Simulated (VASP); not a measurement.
Runs of VASP 6.6.1 on Co. The structure is that of space group Fd-3m (No. 227), or close to it. The cells are those of the table. 

| task | potentials or basis | cell | k mesh | cutoff (eV) | second run | gap on the mesh (eV) | pressure (GPa) |
| --- | --- | --- | --- | --- | --- | --- | --- |
| relaxation of cell and atoms | VASP PAW LDA potentials, release 64 (Co_sv) | relaxed from a = 3.484 Å, angles 60.0°, 2 atoms | 11 × 11 × 11 | 600 | valence_matched | none | 0.0 |
| single point | VASP PAW LDA potentials, release 64 (Co) | a = 3.248 Å, angles 60.0°, 2 atoms | 13 × 13 × 13 | 520 | - | none | 24.2 |
| single point | VASP PAW LDA potentials, release 64 (Co_sv) | a = 3.390 Å, angles 60.0°, 2 atoms | 11 × 11 × 11 | 600 | valence_matched | none | -2.7 |
| single point | VASP PAW LDA potentials, release 64 (Co) | a = 3.390 Å, angles 60.0°, 2 atoms | 11 × 11 × 11 | 520 | - | none | -1.7 |
| single point | VASP PAW LDA potentials, release 64 (Co) | a = 3.434 Å, angles 60.0°, 2 atoms | 13 × 13 × 13 | 520 | - | none | (b) |
| single point | VASP PAW LDA potentials, release 64 (Co_sv) | a = 3.390 Å, angles 60.0°, 2 atoms | 13 × 13 × 13 | 600 | valence_matched | none | -2.8 |
| single point | VASP PAW LDA potentials, release 64 (Co_sv) | a = 3.434 Å, angles 60.0°, 2 atoms | 13 × 13 × 13 | 600 | valence_matched | none | (a) |
| single point | VASP PAW LDA potentials, release 64 (Co_sv) | a = 3.248 Å, angles 60.0°, 2 atoms | 13 × 13 × 13 | 600 | valence_matched | none | 24.9 |

Alike in all rows: level LDA; no spin polarisation; smearing fermi-dirac 0.1 eV.

Task: Fill in the values left out.

Result: (a) -8.5; (b) -7.2.

Caveats: the run has no spin polarisation.

A gap of «none» marks levels without a gap at the run's occupations.

The runs don't all hold the same shells in valence.

Wall times with 2 atoms in the input: LDA single point (7 runs), 26 s to 1.8 min each; LDA cell relaxation, 2.5 min. They ran on one MPI rank of various AMD EPYC and Intel Xeon processors. Launch command: `mpirun -np 1 vasp_std > vasp.out`. This isn't a like-for-like benchmark. The hosts were shared, so the times are rough.
